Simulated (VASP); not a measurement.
Set up this calculation in VASP 6.6.1, as the native input.

- Task: single point
- Functional: PBE
- Dispersion: D3(BJ)
- Potentials or basis: VASP PAW PBE potentials, release 64 (C, Cl, H)
- Cutoff: 520 eV
- k mesh: 1 × 1 × 1
- Occupations: fermi-dirac, width 0.05 eV
- Spin: no spin polarisation
- Dipole correction: no
- Further INCAR settings: LREAL = Auto; ALGO = Normal; EDIFF = 1e-06; NBANDS = 82

The structure of H3CCl lies in POSCAR:

```
H3CCl
1.0
    9.8538750000      0.0000000000      0.0000000000
    0.0000000000      9.8538750000      0.0000000000
    0.0000000000      0.0000000000      9.8538750000
C Cl H
8 8 24
Direct
    0.6981517423      0.7893341452      0.7006888153
    0.0286993695      0.4090573505      0.5903058441
    0.3950425594      0.3506843754      0.6284431252
    0.9606982025      0.8594689906      0.9061815783
    0.1175882584      0.5093630678      0.9111542414
    0.5716938768      0.4758635562      0.0041202065
    0.4627925562      0.1292080527      0.0598850706
    0.3040631224      0.6917177253      0.4131978536
    0.6068881531      0.6751354163      0.6038538139
   -0.0095596910      0.2330758204      0.5351092844
    0.3452245944      0.1977902094      0.5271327270
    0.8888482957      0.9961969276      1.0026004998
   -0.0519288097      0.4347731222      0.9510268803
    0.6039958899      0.6539762276      0.0228235085
    0.5510623993      0.1386256676      0.2198931892
    0.4074336238      0.5781684870      0.3313823242
    0.6603493549      0.8932425061      0.6732782788
    0.7026068425      0.7586254139      0.8130912966
    0.8041100582      0.7778564270      0.6614250739
   -0.0302926514      0.4158262612      0.6738567315
    0.1365554160      0.4153492915      0.6040263348
    0.0039476856      0.4566934328      0.5020867425
    0.4771320927      0.3821440804      0.5608757976
    0.3108015882      0.4096155066      0.5973081656
    0.4263601883      0.3295150385      0.7284646903
    1.0454364400      0.8168258680      0.9604343469
    0.8855399526      0.7760094379      0.8994228159
    0.9977597646      0.9137014626      0.8154659969
    0.1113978004      0.5919397191      0.9818472428
    0.1983585138      0.4281158428      0.9331963314
    0.1236467887      0.5354746229      0.8031155256
    0.6206898301      0.4290291890     -0.0760614479
    0.6071215639      0.4311298855      0.0913752204
    0.4595349545      0.4761984498     -0.0050132562
    0.4625185523      0.2191219190      0.0112138626
    0.5088353566      0.0665524984     -0.0192513098
    0.3612893405      0.0919029316      0.0823533889
    0.3656835509      0.7441235047      0.4895738986
    0.2769570347      0.7808501732      0.3539825703
    0.2002866892      0.6512666337      0.4542984359
```

The input as run:

INCAR

```
SYSTEM = H3CCl
PREC = Accurate
ENCUT = 520
EDIFF = 1E-6
ISMEAR = -1
SIGMA = 0.05
LREAL = Auto
LASPH = .TRUE.
NELM = 100
ALGO = Normal
ISIF = 2
LWAVE = .FALSE.
LCHARG = .FALSE.
GGA = PE
IVDW = 12
NBANDS = 82
```

KPOINTS

```
regular mesh
0
G
  1 1 1
  0 0 0
```

Potentials or basis: VASP PAW PBE potentials, release 64 (C, Cl, H).

Launch:

```bash
$ cat potpaw_PBE.64/C/POTCAR potpaw_PBE.64/Cl/POTCAR potpaw_PBE.64/H/POTCAR > POTCAR
$ mpirun -np 1 vasp_gam > vasp.out
```

It gave:

The pressure is 0.6 GPa and the largest force is 4.067 eV/Å. The band gap on the k mesh is 4.64 eV and the dispersion energy per atom is -0.035 eV.

Caveat: the k points lie up to 0.64 Å⁻¹ apart.

It took 100 s on 1 thread of Intel(R) Xeon(R) 6975P-C (Granite Rapids), on a shared host, peak memory 0.89 GiB.
